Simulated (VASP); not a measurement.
# Te (Pmma) in VASP: further runs

Te is run at these levels: PBE; tasks: single point.

All numbers are computed with VASP 6.6.1; they aren't measurements. Logs are shortened: lines on timing, memory, paths and dates and some standing lists are left out, and cuts for length are marked.

**1. The cell of the first run**

The structure is orthorhombic, space group Pmma (No. 51). The conventional cell has a = 8.537 Å, b = 3.046 Å, c = 4.485 Å, α = 90.00°, β = 90.00°, γ = 90.00°. Within 3.9 Å of Te (site symmetry mm2) lie 6 Te at 3.00 to 3.19 Å. Te (site symmetry 2/m) has 6 Te at 3.00 to 3.19 Å within 3.9 Å.

**2. Single point, PBE (strained)**

INCAR reads:

```
SYSTEM = Te
PREC     = Accurate       ! precision mode
ENCUT    = 520            ! plane-wave cutoff, eV
EDIFF    = 1E-7           ! SCF threshold, eV
ISMEAR   = 0              ! smearing method
SIGMA    = 0.1            ! smearing width, eV
LREAL    = .FALSE.        ! projectors in reciprocal space
LASPH    = .TRUE.         ! aspherical terms in the spheres
NELM     = 100            ! most SCF steps
ALGO     = Normal         ! electronic algorithm
ISIF     = 2              ! what is computed and relaxed
LWAVE    = .FALSE.        ! write WAVECAR
LCHARG   = .TRUE.         ! write CHGCAR
GGA      = PE             ! functional
LELF     = .TRUE.         ! ELF
LVHAR    = .TRUE.       
NBANDS   = 20             ! bands
```

KPOINTS reads:

```
regular mesh
0
G
  6 14 10
  0 0 0
```

POSCAR reads:

```
Te
1.0
    8.5366935819      0.0000000000      0.0000000000
    0.0000000000      3.0456572246      0.0000000000
    0.0000000000      0.0000000000      4.4848963052
Te
4
Direct
    0.7500000000      0.5000000000      0.5301429166
    0.2500000000      0.5000000000      0.4698570834
    0.0000000000      0.5000000000      0.0000000000
    0.5000000000      0.5000000000      0.0000000000
```

Potentials or basis: VASP PAW PBE potentials, release 64 (Te).

Command:

```
> cat potpaw_PBE.64/Te/POTCAR > POTCAR
> mpirun -np 1 vasp_std > vasp.out
```

OUTCAR:

```text
SYSTEM = Te
   PREC = Accurate
   ENCUT = 520
   EDIFF = 1E-7
   ISMEAR = 0
   LREAL = .FALSE.
   LASPH = .TRUE.
   NELM = 100
   ISIF = 2
   GGA = PE

 ion  position               nearest neighbor table
   1  0.750  0.500  0.530-   3 3.00   4 3.00   3 3.19   4 3.19
   2  0.250  0.500  0.470-   3 3.00   4 3.00   3 3.19   4 3.19
   3  0.000  0.500  0.000-   1 3.00   2 3.00   1 3.19   2 3.19
   4  0.500  0.500  0.000-   1 3.00   2 3.00   1 3.19   2 3.19

  LATTYP: Found a simple orthorhombic cell.
 ALAT       =     3.0456572246
 B/A-ratio  =     1.4725545176
 C/A-ratio  =     2.8029068777

  Lattice vectors:

 A1 = (   0.0000000000,   3.0456572246,   0.0000000000)
 A2 = (   0.0000000000,   0.0000000000,   4.4848963052)
 A3 = (   8.5366935819,   0.0000000000,   0.0000000000)

Analysis of symmetry for initial positions (statically):
=====================================================================
 Subroutine PRICEL returns:
 Original cell was already a primitive cell.

 Routine SETGRP: Setting up the symmetry group for a
 simple orthorhombic supercell.

 Subroutine GETGRP returns: Found  8 space group operations
 (whereof  4 operations were pure point group operations)
 out of a pool of  8 trial point group operations.

The static configuration has the point symmetry C_2h.
 The point group associated with its full space group is D_2h.

Analysis of symmetry for dynamics (positions and initial velocities):
=====================================================================
 Subroutine PRICEL returns:
 Original cell was already a primitive cell.

 Routine SETGRP: Setting up the symmetry group for a
 simple orthorhombic supercell.

 Subroutine GETGRP returns: Found  8 space group operations
 (whereof  4 operations were pure point group operations)
 out of a pool of  8 trial point group operations.

The dynamic configuration has the point symmetry C_2h.
 The point group associated with its full space group is D_2h.

 Subroutine INISYM returns: Found  8 space group operations
 (whereof  4 operations are pure point group operations),
 and found     1 'primitive' translations

----------------------------------------------------------------------------------------

                                     Primitive cell

  volume of cell :     116.6066

  direct lattice vectors                    reciprocal lattice vectors
     8.536693582  0.000000000  0.000000000     0.117141372  0.000000000  0.000000000
     0.000000000  3.045657225  0.000000000     0.000000000  0.328336358  0.000000000
     0.000000000  0.000000000  4.484896305     0.000000000  0.000000000  0.222970596

  length of vectors
     8.536693582  3.045657225  4.484896305     0.117141372  0.328336358  0.222970596

  position of ions in fractional coordinates (direct lattice)
     0.750000000  0.500000000  0.530142917
     0.250000000  0.500000000  0.469857083
     0.000000000  0.500000000  0.000000000
     0.500000000  0.500000000  0.000000000

  ion indices of the primitive-cell ions
   primitive index   ion index
                 1           1
                 2           2
                 3           3
                 4           4

----------------------------------------------------------------------------------------

 KPOINTS: regular mesh

Automatic generation of k-mesh.
 Grid dimensions read from file:
 generate k-points for:    6   14   10

 Generating k-lattice:

  Cartesian coordinates                     Fractional coordinates (reciprocal lattice)
     0.019523562  0.000000000  0.000000000     0.166666667  0.000000000  0.000000000
     0.000000000  0.023452597  0.000000000     0.000000000  0.071428571  0.000000000
     0.000000000  0.000000000  0.022297060     0.000000000  0.000000000  0.100000000

  Length of vectors
     0.019523562  0.023452597  0.022297060

  Shift w.r.t. Gamma in fractional coordinates (k-lattice)
     0.000000000  0.000000000  0.000000000

 Subroutine IBZKPT returns following result:
 ===========================================

 Found    192 irreducible k-points:

 Following reciprocal coordinates:
            Coordinates               Weight
  0.000000  0.000000  0.000000      1.000000
  0.166667  0.000000  0.000000      2.000000
  0.333333  0.000000  0.000000      2.000000
  0.500000  0.000000  0.000000      1.000000
  0.000000  0.071429  0.000000      2.000000
  0.166667  0.071429  0.000000      4.000000
[... 16 lines left out ...]
  0.333333  0.357143  0.000000      4.000000
  0.500000  0.357143  0.000000      2.000000
 [... further k-points ...]
   k-points           NKPTS =    192   k-points in BZ     NKDIM =    192   number of bands    NBANDS=     20
   number of dos      NEDOS =    301   number of ions     NIONS =      4
   total plane-waves  NPLWV =  55296
   dimension x,y,z NGX =    64 NGY =   24 NGZ =   36
   dimension x,y,z NGXF=   128 NGYF=   48 NGZF=   72
   ions per type =               4
   NGX,Y,Z   is equivalent  to a cutoff of  12.46, 13.10, 13.34 a.u.
   NGXF,Y,Z  is equivalent  to a cutoff of  24.93, 26.20, 26.69 a.u.
 SYSTEM =  Te
   PREC   = accura    normal or accurate (medium, high low for compatibility)
   ISTART =      0    job   : 0-new  1-cont  2-samecut
   ICHARG =      2    charge: 1-file 2-atom 10-const
   ISPIN  =      1    spin polarized calculation?
   LNONCOLLINEAR =      F non collinear calculations
   LSORBIT =      F    spin-orbit coupling
   LASPH  =      T    aspherical Exc in radial PAW
   ENCUT  =  520.0 eV  38.22 Ry    6.18 a.u.  15.87  5.66  8.34*2*pi/ulx,y,z
   NELM   =    100;   NELMIN=  2; NELMDL= -5     # of ELM steps
   EDIFF  = 0.1E-06   stopping-criterion for ELM
   LREAL  =      F    real-space projection
   EDIFFG = 0.1E-05   stopping-criterion for IOM
   NSW    =      0    number of steps for IOM
   IBRION =     -1    ionic relax: 0-MD 1-quasi-New 2-CG
   NFREE  =      0    steps in history (QN), initial steepest desc. (CG)
   ISIF   =      2    stress and relaxation
   ISYM   =      2    0-nonsym 1-usesym 2-fastsym
   POTIM  = 0.5000    time-step for ionic-motion
   TEBEG  =    0.0;   TEEND  =   0.0 temperature during run
   PSTRESS=    0.0 pullay stress
   NELECT =      24.0000    total number of electrons
   NUPDOWN=      -1.0000    fix difference up-down
   EMIN   =  10.00;   EMAX   =-10.00  energy-range for DOS
   EFERMI =   0.00;   METHOD = LEGACY
   ISMEAR =     0;   SIGMA  =   0.10  broadening in eV -4-tet -1-fermi 0-gaus
   EFERMI_NEDOS =   21; number of points for ismear=-14 and -15
   IALGO  =     38    algorithm
   IMIX   =      4    mixing-type and parameters
     AMIX     =   0.40;   BMIX     =  1.00
     AMIX_MAG =   1.60;   BMIX_MAG =  1.00
  volume/ion in A,a.u.               =      29.15       196.73
  Fermi-wavevector in a.u.,A,eV,Ry     =   0.966579  1.826570 12.711593  0.934276
  Thomas-Fermi vector in A             =   2.096393
   LORBIT       =      0    0 simple, 1 ext, 2 COOP (PROOUT), +10 PAW based schemes
   GGA     = PE    functional components
   LHFCALC =     F    Hartree Fock is set to
   AEXX    =    0.0000 exact exchange contribution
   IVDW    =     0    specifies the selected vdW correction
   LEPSILON=     F    determine dielectric tensor
   LRPA    =     F    only Hartree local field effects (RPA)
 non-spin polarized calculation
 Gauss-broadening in eV      SIGMA  =   0.10
  energy-cutoff  :      520.00
  volume of cell :      116.61
 maximum number of plane-waves:      3180
 NGX is ok and might be reduce to    64

 number of electron      24.0000003 magnetization

 Free energy of the ion-electron system (eV)
  ---------------------------------------------------
  ext. energy  EPLUGINS =         0.00000000
  ---------------------------------------------------
  free energy    TOTEN  =       -12.06670211 eV

  energy without entropy =      -12.05720542  energy(sigma->0) =      -12.06195376

 E-fermi :   8.0152     XC(G=0):  -9.7811

 val. band max:        8.0135967005   @ k =   0.0000   0.1429   0.4000
 cond. band min:       8.0368713615   @ k =   0.5000   0.1429   0.4000
 fundamental gap:      0.0232746611
 Fermi energy:         8.0151560531

 k-point     1 :       0.0000    0.0000    0.0000
  band No.  band energies     occupation
      1      -6.5592      2.00000
      2      -4.9256      2.00000
      3      -4.9125      2.00000
      4      -2.3879      2.00000
      5       2.7151      2.00000
      6       3.0717      2.00000
[... 12 lines left out ...]
     19      13.9376      0.00000
     20      15.0017      0.00000

 k-point     2 :       0.1667    0.0000    0.0000
  band No.  band energies     occupation
      1      -6.5109      2.00000
      2      -5.3962      2.00000
      3      -4.3897      2.00000
      4      -2.5052      2.00000
      5       2.7670      2.00000
      6       3.0992      2.00000
[... 12 lines left out ...]
     19      14.1484      0.00000
     20      14.4567      0.00000

 k-point     3 :       0.3333    0.0000    0.0000
  band No.  band energies     occupation
      1      -6.3670      2.00000
      2      -5.8036      2.00000
      3      -3.8354      2.00000
      4      -2.8296      2.00000
      5       2.9129      2.00000
      6       3.1541      2.00000
[... 12 lines left out ...]
     19      14.4957      0.00000
     20      15.0816      0.00000

 k-point     4 :       0.5000    0.0000    0.0000
  band No.  band energies     occupation
      1      -6.1296      2.00000
      2      -6.1296      2.00000
      3      -3.2964      2.00000
      4      -3.2964      2.00000
      5       3.0972      2.00000
      6       3.0972      2.00000
[... 429 lines left out ...]
 k-point    23 :       0.3333    0.3571    0.0000
  band No.  band energies     occupation
      1      -4.7757      2.00000
      2      -4.2057      2.00000
      3      -2.1910      2.00000
      4      -1.1333      2.00000
      5       2.5640      2.00000
      6       3.0897      2.00000
[... 12 lines left out ...]
     19      13.1030      0.00000
     20      13.1120      0.00000

 k-point    24 :       0.5000    0.3571    0.0000
  band No.  band energies     occupation
      1      -4.5358      2.00000
      2      -4.5358      2.00000
      3      -1.6281      2.00000
      4      -1.6281      2.00000
      5       2.7872      2.00000
      6       2.7872      2.00000
[... 12 lines left out ...]
     19      13.2459      0.00000
     20      13.2459      0.00000

 [... further k-points ...]
[... 5 lines left out ...]
  --------------------------------------------------------------------------------------
  -------------------------------------------------------------------------------------
  Total        5.5599054      6.6570228      5.4664666      0.0000000      0.0000000      0.0000000
  in kB       76.3932277     91.4676464     75.1093774      0.0000000      0.0000000      0.0000000
  external PRESSURE =      80.9900838 kB  Pullay stress =       0.0000000 kB

 VOLUME and BASIS-vectors are now :
 -----------------------------------------------------------------------------
  energy-cutoff  :      520.00
  volume of cell :      116.61
      direct lattice vectors                 reciprocal lattice vectors
     8.536693582  0.000000000  0.000000000     0.117141372  0.000000000  0.000000000
     0.000000000  3.045657225  0.000000000     0.000000000  0.328336358  0.000000000
     0.000000000  0.000000000  4.484896305     0.000000000  0.000000000  0.222970596

 POSITION                                       TOTAL-FORCE (eV/Angst)
 -----------------------------------------------------------------------------------
      6.40252      1.52283      2.37764         0.000000      0.000000     -0.277497
      2.13417      1.52283      2.10726        -0.000000      0.000000      0.277497
      0.00000      1.52283      0.00000        -0.000000      0.000000      0.000000
      4.26835      1.52283      0.00000        -0.000000      0.000000      0.000000
 -----------------------------------------------------------------------------------
    total drift:                               -0.000000      0.000000     -0.000000

  FREE ENERGIE OF THE ION-ELECTRON SYSTEM (eV)
  ---------------------------------------------------
  free  energy   TOTEN  =       -12.0667021097 eV

  energy  without entropy=      -12.0572054195  energy(sigma->0) =      -12.06195376
```

It took 3.7 min on 1 thread of Intel Xeon Platinum 8488C (Sapphire Rapids), shared host; peak memory 0.46 GiB.

What came out:

```yaml
Free_energy: -12.0667 eV
Pressure: 8.1 GPa
Largest_force: 0.277 eV/Å
Band_gap_on_the_k_mesh: zero (bands 12 and 13 overlap by 4.55 eV)
```

Forces in eV/Å, atoms in the order of the input:
```
Te   0.000  0.000 -0.277
Te   0.000  0.000  0.277
Te   0.000  0.000  0.000
Te   0.000  0.000  0.000
```

Stress tensor (GPa, compression positive):
```
7.64 0.00 0.00
0.00 9.15 0.00
0.00 0.00 7.51
```

Caveat: the cell differs from its parent crystal (strained); the cell stands under pressure; spin-orbit coupling is left out, which moves the levels of the heavy elements.

**3. Single point, PBE (strained)**

INCAR reads:

```
PREC = Accurate
ENCUT = 520
EDIFF = 1E-6
ISMEAR = 0
SIGMA = 0.1
LREAL = F
LASPH = T
NELM = 100
ALGO = Normal
ISIF = 2
LWAVE = F
LCHARG = F
GGA = PE
NBANDS = 20
```

KPOINTS reads:

```
regular mesh
0
Gamma
  6 14 10
```

POSCAR reads:

```
Te
1.0
    9.8073063732      0.0000000000      0.0000000000
    0.0000000000      3.2980224879      0.0000000000
    0.0000000000      0.0000000000      4.3021294496
Te
4
Direct
    0.7500000000      0.5000000000      0.5396627332
    0.2500000000      0.5000000000      0.4603372668
    0.0000000000      0.5000000000      0.0000000000
    0.5000000000      0.5000000000      0.0000000000
```

Potentials or basis: VASP PAW PBE potentials, release 64 (Te).

Command:

```
> cat potpaw_PBE.64/Te/POTCAR > POTCAR
> mpirun -np 1 vasp_std > vasp.out
```

Wall time 4 min (1 thread of Intel Xeon Platinum 8488C (Sapphire Rapids), shared host); peak memory 0.52 GiB.

It converged, with:

| Item | Value |
| --- | --- |
| Free energy | -12.2885 eV |
| Pressure | -2.7 GPa |
| Largest force | 0.051 eV/Å |
| Band gap on the k mesh | zero (bands 12 and 13 overlap by 3.86 eV) |

Forces in eV/Å, atoms in the order of the input:
```
Te   0.000  0.000 -0.051
Te   0.000  0.000  0.051
Te   0.000  0.000  0.000
Te   0.000  0.000  0.000
```

Stress tensor (GPa, compression positive):
```
-3.19  0.00  0.00
 0.00 -3.68  0.00
 0.00  0.00 -1.19
```

Levels at points of the mesh, in eV from the Fermi level:
| k point | band 9 | band 10 | band 11 | band 12 | band 13 | band 14 | band 15 | band 16 |
| --- | --- | --- | --- | --- | --- | --- | --- | --- |
| (0.00, 0.00, 0.00) | -1.76 | -1.73 | 0.95 | 1.08 | 1.69 | 1.98 | 1.99 | 2.77 |
| (0.50, 0.00, 0.00) | -0.32 | -0.32 | 0.51 | 0.51 | 1.23 | 1.23 | 2.90 | 2.90 |
| (0.00, 0.50, 0.00) | -2.59 | -2.09 | -0.54 | -0.51 | -0.41 | -0.38 | 2.22 | 2.83 |
| (0.50, 0.50, 0.00) | -2.43 | -2.43 | -1.54 | -1.54 | 0.89 | 0.89 | 1.83 | 1.83 |
| (0.00, 0.00, 0.50) | -2.48 | -2.43 | 1.92 | 2.12 | 2.22 | 2.25 | 2.32 | 2.44 |
| (0.50, 0.00, 0.50) | 0.14 | 0.14 | 0.56 | 0.56 | 1.99 | 1.99 | 2.36 | 2.36 |
| (0.00, 0.50, 0.50) | -3.88 | -3.69 | -1.21 | -1.18 | -1.09 | -1.09 | 2.58 | 2.59 |
| (0.50, 0.50, 0.50) | -3.40 | -3.40 | -3.10 | -3.10 | 1.39 | 1.39 | 1.84 | 1.84 |

Caveat: the cell differs from its parent crystal (strained); spin-orbit coupling is left out, which moves the levels of the heavy elements.

The gap in the log of VASP goes by the Fermi energy; the results here count the filled bands.